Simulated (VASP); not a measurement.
## HfSnS4 (an interface model): single point with PBE+D3(BJ)

HfSnS4 (an interface model):

```
S Sn Hf
1.0
     3.64113    0.00000    0.00000
    -1.82057    3.15331    0.00000
     0.00000    0.00000   24.04000
S Sn Hf
4 1 1
Direct
  0.33333 0.66667 0.30474
  0.66667 0.33333 0.42885
  0.66667 0.33333 0.57484
  0.33333 0.66667 0.69493
  0.00000 0.00000 0.36680
  0.00000 0.00000 0.63483
```

* Program: VASP 6.6.1
* Task: single point
* Functional: PBE
* Dispersion: D3(BJ)
* Potentials or basis: VASP PAW PBE potentials, release 64 (S, Sn_d, Hf_pv)
* Cutoff: 400 eV
* k mesh: 12 × 12 × 1
* Occupations: gaussian, width 0.04 eV
* Spin: no spin polarisation

```
Largest force              : 0.066 eV/Å
Band gap on the k mesh     : 1.16 eV (least direct gap 1.81 eV)
Dispersion energy per atom : -0.262 eV
```

Forces on the atoms (eV/Å):
```
S    0.000  0.000  0.004
S    0.000  0.000 -0.007
S    0.000  0.000  0.065
S    0.000  0.000 -0.066
Sn   0.000  0.000  0.003
Hf   0.000  0.000  0.002
```

Levels at points of the mesh, in eV from the valence-band top:
```tsv
k point	band 20	band 21	band 22	band 23	band 24	band 25	band 26	band 27	band 28	band 29
(0.00, 0.00, 0.00)	-0.67	-0.45	-0.45	0.00	0.00	2.10	2.10	2.17	2.89	3.54
(0.50, 0.00, 0.00)	-2.20	-1.32	-1.05	-0.84	-0.65	1.16	1.35	4.13	4.19	4.41
```

It took 7.2 min on 1 thread of Intel Xeon 8481C (shared host), peak memory 0.35 GiB.

Caveat: spin-orbit coupling is left out, which moves the levels of the heavy elements.
